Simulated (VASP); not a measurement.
# MnS (F-43m) in VASP: further runs

Runs on MnS. Level: PBEsol. Tasks: single point.

All numbers are computed with VASP 6.6.1; they aren't measurements. Logs are shortened: lines on timing, memory, paths and dates and some standing lists are left out, and cuts for length are marked.

## Step 1: The cell of the first run

The structure is cubic, space group F-43m (No. 216). The conventional cell has a = 5.464 Å, b = 5.464 Å, c = 5.464 Å, α = 90.00°, β = 90.00°, γ = 90.00°. Mn (site symmetry -43m) has 4 S at 2.37 Å within 3.1 Å. Within 3.1 Å of S (site symmetry -43m) lie 4 Mn at 2.37 Å.

## Step 2: Single point, PBEsol, collinear spin, ferromagnetic start (20.40 Å³/atom)

File INCAR:

```
PREC = Accurate ; ENCUT = 520
EDIFF = 1E-7 ; ISMEAR = 0
SIGMA = 0.15 ; LREAL = F
LASPH = T ; NELM = 150
ALGO = Normal ; ISIF = 2
LWAVE = F ; LCHARG = F
ISPIN = 2 ; MAGMOM = 2.188 0
LORBIT = 11 ; NUPDOWN = 2.1875
LMAXMIX = 4 ; GGA = PS
NBANDS = 20
```

File KPOINTS:

```
regular mesh
0
Gamma
  16 16 16
```

File POSCAR:

```
MnS
1.0
    0.0000000000      2.7322137930      2.7322137930
    2.7322137930      0.0000000000      2.7322137930
    2.7322137930      2.7322137930      0.0000000000
Mn S
1 1
Direct
    0.0000000000      0.0000000000      0.0000000000
    0.7500000000      0.7500000000      0.7500000000
```

Potentials or basis: VASP PAW PBE potentials, release 64 (Mn_pv, S).

Command:

```console
> cat potpaw_PBE.64/Mn_pv/POTCAR potpaw_PBE.64/S/POTCAR > POTCAR
> mpirun -np 1 vasp_std > vasp.out
```

OUTCAR:

```text
PREC = Accurate
   ENCUT = 520
   EDIFF = 1E-7
   ISMEAR = 0
   LREAL = F
   LASPH = T
   NELM = 150
   ISIF = 2
   ISPIN = 2
   LORBIT = 11
   NUPDOWN = 2.1875
   GGA = PS

 ion  position               nearest neighbor table
   1  0.000  0.000  0.000-   2 2.37   2 2.37   2 2.37   2 2.37
   2  0.750  0.750  0.750-   1 2.37   1 2.37   1 2.37   1 2.37

  LATTYP: Found a face centered cubic cell.
 ALAT       =     5.4644275860

  Lattice vectors:

 A1 = (   0.0000000000,   2.7322137930,   2.7322137930)
 A2 = (   2.7322137930,   0.0000000000,   2.7322137930)
 A3 = (   2.7322137930,   2.7322137930,   0.0000000000)

Analysis of symmetry for initial positions (statically):
=====================================================================
 Subroutine PRICEL returns:
 Original cell was already a primitive cell.

 Routine SETGRP: Setting up the symmetry group for a
 face centered cubic supercell.

 Subroutine GETGRP returns: Found 24 space group operations
 (whereof 24 operations were pure point group operations)
 out of a pool of 48 trial point group operations.

The static configuration has the point symmetry T_d .

Analysis of symmetry for dynamics (positions and initial velocities):
=====================================================================
 Subroutine PRICEL returns:
 Original cell was already a primitive cell.

 Routine SETGRP: Setting up the symmetry group for a
 face centered cubic supercell.

 Subroutine GETGRP returns: Found 24 space group operations
 (whereof 24 operations were pure point group operations)
 out of a pool of 48 trial point group operations.

The dynamic configuration has the point symmetry T_d .

Analysis of structural, dynamic, and magnetic symmetry:
=====================================================================
 Subroutine PRICEL returns:
 Original cell was already a primitive cell.

 Routine SETGRP: Setting up the symmetry group for a
 face centered cubic supercell.

 Subroutine GETGRP returns: Found 24 space group operations
 (whereof 24 operations were pure point group operations)
 out of a pool of 48 trial point group operations.

The overall configuration has the point symmetry T_d .

 Subroutine INISYM returns: Found 24 space group operations
 (whereof 24 operations are pure point group operations),
 and found     1 'primitive' translations

----------------------------------------------------------------------------------------
[... 114 lines left out ...]
  volume/ion in A,a.u.               =      20.40       137.64
  Fermi-wavevector in a.u.,A,eV,Ry     =   1.269019  2.398098 21.910937  1.610408
  Thomas-Fermi vector in A             =   2.402082
   LORBIT       =     11    0 simple, 1 ext, 2 COOP (PROOUT), +10 PAW based schemes
   GGA     = PS    functional components
   LHFCALC =     F    Hartree Fock is set to
   AEXX    =    0.0000 exact exchange contribution
   IVDW    =     0    specifies the selected vdW correction
   LEPSILON=     F    determine dielectric tensor
   LRPA    =     F    only Hartree local field effects (RPA)
 spin polarized calculation
 Gauss-broadening in eV      SIGMA  =   0.15
  energy-cutoff  :      520.00
  volume of cell :       40.79
 maximum number of plane-waves:      1121
 NGX is ok and might be reduce to    30

 number of electron      19.0000008 magnetization       2.1874999

 Free energy of the ion-electron system (eV)
  ---------------------------------------------------
  ext. energy  EPLUGINS =         0.00000000
  ---------------------------------------------------
  free energy    TOTEN  =       -14.05743428 eV

  energy without entropy =      -14.00956182  energy(sigma->0) =      -14.03349805

 E-fermi :   4.8908     XC(G=0):  -9.9679

 val. band max:        4.8904741234   @ k =   0.3125   0.0000   0.0000
 cond. band min:       4.2489317864   @ k =  -0.2500   0.4375   0.1875
 fundamental gap:     -0.6415423370
 Fermi energy:         4.2468266155

 spin component 1

 k-point     1 :       0.0000    0.0000    0.0000
  band No.  band energies     occupation
      1     -44.4013      1.00000
      2     -44.4013      1.00000
      3     -44.4013      1.00000
      4      -9.4671      1.00000
      5       0.3066      1.00000
      6       0.3066      1.00000
[... 541 lines left out ...]
     19      17.6365      0.00000
     20      18.4791      0.00000

 [... further k-points ...]

 spin component 2

 k-point     1 :       0.0000    0.0000    0.0000
  band No.  band energies     occupation
      1     -42.1000      1.00000
      2     -42.1000      1.00000
      3     -42.1000      1.00000
      4      -9.5118      1.00000
      5       0.8595      1.00000
      6       0.8595      1.00000
[... 541 lines left out ...]
     19      17.7913      0.00000
     20      18.7518      0.00000

 [... further k-points ...]

------------------------ aborting loop because EDIFF is reached ----------------------------------------

  FORCE on cell =-STRESS in cart. coord.  units (eV):
  Direction    XX          YY          ZZ          XY          YZ          ZX
  --------------------------------------------------------------------------------------
  -------------------------------------------------------------------------------------
  Total       -4.3736058     -4.3736058     -4.3736058      0.0000000      0.0000000      0.0000000
  in kB     -171.7814187   -171.7814187   -171.7814187      0.0000000      0.0000000      0.0000000
  external PRESSURE =    -171.7814187 kB  Pullay stress =       0.0000000 kB

 VOLUME and BASIS-vectors are now :
 -----------------------------------------------------------------------------
  energy-cutoff  :      520.00
  volume of cell :       40.79
      direct lattice vectors                 reciprocal lattice vectors
     0.000000000  2.732213793  2.732213793    -0.183001785  0.183001785  0.183001785
     2.732213793  0.000000000  2.732213793     0.183001785 -0.183001785  0.183001785
     2.732213793  2.732213793  0.000000000     0.183001785  0.183001785 -0.183001785

 POSITION                                       TOTAL-FORCE (eV/Angst)
 -----------------------------------------------------------------------------------
      0.00000      0.00000      0.00000         0.000000      0.000000      0.000000
      4.09832      4.09832      4.09832        -0.000000     -0.000000     -0.000000
 -----------------------------------------------------------------------------------
    total drift:                                0.000001      0.000001      0.000001

  FREE ENERGIE OF THE ION-ELECTRON SYSTEM (eV)
  ---------------------------------------------------
  free  energy   TOTEN  =       -14.0574342750 eV

  energy  without entropy=      -14.0095618213  energy(sigma->0) =      -14.03349805

 total charge

# of ion       s       p       d       tot
------------------------------------------
    1        0.263   6.195   5.082  11.540
    2        1.316   2.314   0.000   3.630
--------------------------------------------------
tot          1.578   8.510   5.082  15.170

 magnetization (x)

# of ion       s       p       d       tot
------------------------------------------
    1        0.024   0.017   2.175   2.217
    2        0.000  -0.101   0.000  -0.101
--------------------------------------------------
tot          0.025  -0.084   2.175   2.116
```

Run time: 1.9 min. Hardware: 1 thread of Intel Xeon 6975P-C (Granite Rapids), shared host; peak memory 0.3 GiB.

What came out:

| Quantity | Value |
| --- | --- |
| Free energy | -14.0574 eV |
| Pressure | -17.2 GPa |
| Net moment | 2.19 μB per cell |
| Site moments | Mn +2.22; S -0.10 μB |
| Valence electrons inside the program's atomic spheres | Mn 11.54; S 3.63 |

Caveat: the cell stands under tension; the PAW data sets were made with another functional, which shifts forces and pressure a little; the total moment is fixed, so each spin has its own Fermi level and the state may be an excited one; a cell with one magnetic atom can't hold antiferromagnetic order, which such compounds often take.

## Step 3: Single point, PBEsol, collinear spin, ferromagnetic start (20.40 Å³/atom)

File INCAR:

```
ALGO = Normal
EDIFF = 1E-7
ENCUT = 520
GGA = PS
ISIF = 2
ISMEAR = 0
ISPIN = 2
LASPH = T
LCHARG = F
LMAXMIX = 4
LORBIT = 11
LREAL = F
LWAVE = F
MAGMOM = 3.062 0
NBANDS = 20
NELM = 150
NUPDOWN = 3.0625
PREC = Accurate
SIGMA = 0.15
```

File KPOINTS:

```
k-points
0
Gamma
  16 16 16
```

POSCAR is that of step 2.

Potentials or basis: VASP PAW PBE potentials, release 64 (Mn_pv, S).

Command:

```console
> cat potpaw_PBE.64/Mn_pv/POTCAR potpaw_PBE.64/S/POTCAR > POTCAR
> mpirun -np 1 vasp_std > vasp.out
```

OUTCAR:

```text
EDIFF = 1E-7
   ENCUT = 520
   GGA = PS
   ISIF = 2
   ISMEAR = 0
   ISPIN = 2
   LASPH = T
   LORBIT = 11
   LREAL = F
   NELM = 150
   NUPDOWN = 3.0625
   PREC = Accurate

 ion  position               nearest neighbor table
   1  0.000  0.000  0.000-   2 2.37   2 2.37   2 2.37   2 2.37
   2  0.750  0.750  0.750-   1 2.37   1 2.37   1 2.37   1 2.37

  LATTYP: Found a face centered cubic cell.
 ALAT       =     5.4644275860

  Lattice vectors:

 A1 = (   0.0000000000,   2.7322137930,   2.7322137930)
 A2 = (   2.7322137930,   0.0000000000,   2.7322137930)
 A3 = (   2.7322137930,   2.7322137930,   0.0000000000)

Analysis of symmetry for initial positions (statically):
=====================================================================
 Subroutine PRICEL returns:
 Original cell was already a primitive cell.

 Routine SETGRP: Setting up the symmetry group for a
 face centered cubic supercell.

 Subroutine GETGRP returns: Found 24 space group operations
 (whereof 24 operations were pure point group operations)
 out of a pool of 48 trial point group operations.

The static configuration has the point symmetry T_d .

Analysis of symmetry for dynamics (positions and initial velocities):
=====================================================================
 Subroutine PRICEL returns:
 Original cell was already a primitive cell.

 Routine SETGRP: Setting up the symmetry group for a
 face centered cubic supercell.

 Subroutine GETGRP returns: Found 24 space group operations
 (whereof 24 operations were pure point group operations)
 out of a pool of 48 trial point group operations.

The dynamic configuration has the point symmetry T_d .

Analysis of structural, dynamic, and magnetic symmetry:
=====================================================================
[... 148 lines left out ...]

 number of electron      19.0000009 magnetization       3.0625003

 Free energy of the ion-electron system (eV)
  ---------------------------------------------------
  ext. energy  EPLUGINS =         0.00000000
  ---------------------------------------------------
  free energy    TOTEN  =       -14.37022446 eV

  energy without entropy =      -14.32987330  energy(sigma->0) =      -14.35004888

 E-fermi :   5.0550     XC(G=0):  -9.9557

 val. band max:        5.0518553506   @ k =   0.2500   0.1250   0.0625
 cond. band min:       4.3024492050   @ k =   0.5000   0.1875   0.0000
 fundamental gap:     -0.7494061457
 Fermi energy:         4.3011928661

 spin component 1

 k-point     1 :       0.0000    0.0000    0.0000
  band No.  band energies     occupation
      1     -44.7983      1.00000
      2     -44.7983      1.00000
      3     -44.7983      1.00000
      4      -9.4257      1.00000
      5       0.1798      1.00000
      6       0.1798      1.00000
[... 541 lines left out ...]
     19      17.5779      0.00000
     20      18.4046      0.00000

 [... further k-points ...]

 spin component 2

 k-point     1 :       0.0000    0.0000    0.0000
  band No.  band energies     occupation
      1     -41.6845      1.00000
      2     -41.6845      1.00000
      3     -41.6845      1.00000
      4      -9.4017      1.00000
      5       1.0130      1.00000
      6       1.0130      1.00000
[... 541 lines left out ...]
     19      17.8644      0.00000
     20      18.8325      0.00000

 [... further k-points ...]

------------------------ aborting loop because EDIFF is reached ----------------------------------------

  FORCE on cell =-STRESS in cart. coord.  units (eV):
  Direction    XX          YY          ZZ          XY          YZ          ZX
  --------------------------------------------------------------------------------------
  -------------------------------------------------------------------------------------
  Total       -3.1219726     -3.1219726     -3.1219726     -0.0000000      0.0000000     -0.0000000
  in kB     -122.6212199   -122.6212199   -122.6212199     -0.0000000      0.0000000     -0.0000000
  external PRESSURE =    -122.6212199 kB  Pullay stress =       0.0000000 kB

 VOLUME and BASIS-vectors are now :
 -----------------------------------------------------------------------------
  energy-cutoff  :      520.00
  volume of cell :       40.79
      direct lattice vectors                 reciprocal lattice vectors
     0.000000000  2.732213793  2.732213793    -0.183001785  0.183001785  0.183001785
     2.732213793  0.000000000  2.732213793     0.183001785 -0.183001785  0.183001785
     2.732213793  2.732213793  0.000000000     0.183001785  0.183001785 -0.183001785

 POSITION                                       TOTAL-FORCE (eV/Angst)
 -----------------------------------------------------------------------------------
      0.00000      0.00000      0.00000        -0.000000     -0.000000     -0.000000
      4.09832      4.09832      4.09832         0.000000      0.000000      0.000000
 -----------------------------------------------------------------------------------
    total drift:                                0.000001      0.000001      0.000001

  FREE ENERGIE OF THE ION-ELECTRON SYSTEM (eV)
  ---------------------------------------------------
  free  energy   TOTEN  =       -14.3702244617 eV

  energy  without entropy=      -14.3298732966  energy(sigma->0) =      -14.35004888

 total charge

# of ion       s       p       d       tot
------------------------------------------
    1        0.266   6.209   5.041  11.516
    2        1.316   2.341   0.000   3.658
--------------------------------------------------
tot          1.582   8.551   5.041  15.173

 magnetization (x)

# of ion       s       p       d       tot
------------------------------------------
    1        0.033   0.031   2.924   2.988
    2        0.002  -0.088   0.000  -0.086
--------------------------------------------------
tot          0.036  -0.057   2.924   2.902
```

OSZICAR:

```text
N       E                     dE             d eps       ncg     rms          rms(c)
DAV:   1     0.152011133056E+03    0.15201E+03   -0.10077E+04 11752   0.942E+02
DAV:   2    -0.760904937731E+01   -0.15962E+03   -0.15169E+03 12132   0.278E+02
DAV:   3    -0.157291776673E+02   -0.81201E+01   -0.80045E+01 13444   0.679E+01
DAV:   4    -0.158364899919E+02   -0.10731E+00   -0.10722E+00 13148   0.805E+00
DAV:   5    -0.158382299155E+02   -0.17399E-02   -0.17399E-02 13288   0.108E+00    0.116E+01
DAV:   6    -0.154957701080E+02    0.34246E+00   -0.10774E+01 12808   0.381E+01    0.133E+01
DAV:   7    -0.143837321286E+02    0.11120E+01   -0.27646E+00 12776   0.245E+01    0.465E+00
DAV:   8    -0.143748145939E+02    0.89175E-02   -0.76388E-02 13336   0.191E+00    0.236E+00
DAV:   9    -0.143705010679E+02    0.43135E-02   -0.13209E-02 14116   0.112E+00    0.465E-01
DAV:  10    -0.143701890434E+02    0.31202E-03   -0.61673E-03 12888   0.844E-01    0.115E-01
DAV:  11    -0.143702007209E+02   -0.11677E-04   -0.35050E-04 13140   0.115E-01    0.997E-02
DAV:  12    -0.143702173156E+02   -0.16595E-04   -0.62010E-05 13324   0.765E-02    0.636E-02
DAV:  13    -0.143702219586E+02   -0.46430E-05   -0.79677E-06 12912   0.320E-02    0.265E-02
DAV:  14    -0.143702242601E+02   -0.23015E-05   -0.29126E-06 12784   0.108E-02    0.424E-03
DAV:  15    -0.143702243922E+02   -0.13209E-06   -0.18161E-07 13436   0.347E-03    0.169E-03
DAV:  16    -0.143702244617E+02   -0.69529E-07   -0.85335E-08 11236   0.161E-03
   1 F= -.14370224E+02 E0= -.14350049E+02  d E =-.403512E-01  mag=     3.0625
```

stdout:

```text
POSCAR found type information on POSCAR MnS
 POSCAR found :  2 types and       2 ions
 scaLAPACK will be used
 -----------------------------------------------------------------------------
|                                                                             |
|                                                                             |
|     You enforced a specific xc type in the INCAR file but a different       |
|     I HOPE YOU KNOW WHAT YOU ARE DOING!                                     |
|                                                                             |
 -----------------------------------------------------------------------------

 LDA part: xc-table for (Slater+PW92), standard interpolation
 POSCAR, INCAR and KPOINTS ok, starting setup
 FFT: planning ... GRIDC
 FFT: planning ... GRID_SOFT
 FFT: planning ... GRID
 WAVECAR not read
 entering main loop
```

Wall time 1.9 min (1 thread of Intel Xeon 6975P-C (Granite Rapids), shared host); peak memory 0.31 GiB.

Results:

| Property | Result |
| --- | --- |
| Free energy | -14.3702 eV |
| Pressure | -12.3 GPa |
| Net moment | 3.06 μB per cell |
| Site moments | Mn +2.99; S -0.09 μB |
| Valence electrons inside the program's atomic spheres | Mn 11.52; S 3.66 |

Caveat: the cell stands under tension; the PAW data sets were made with another functional, which shifts forces and pressure a little; the total moment is fixed, so each spin has its own Fermi level and the state may be an excited one; a cell with one magnetic atom can't hold antiferromagnetic order, which such compounds often take.
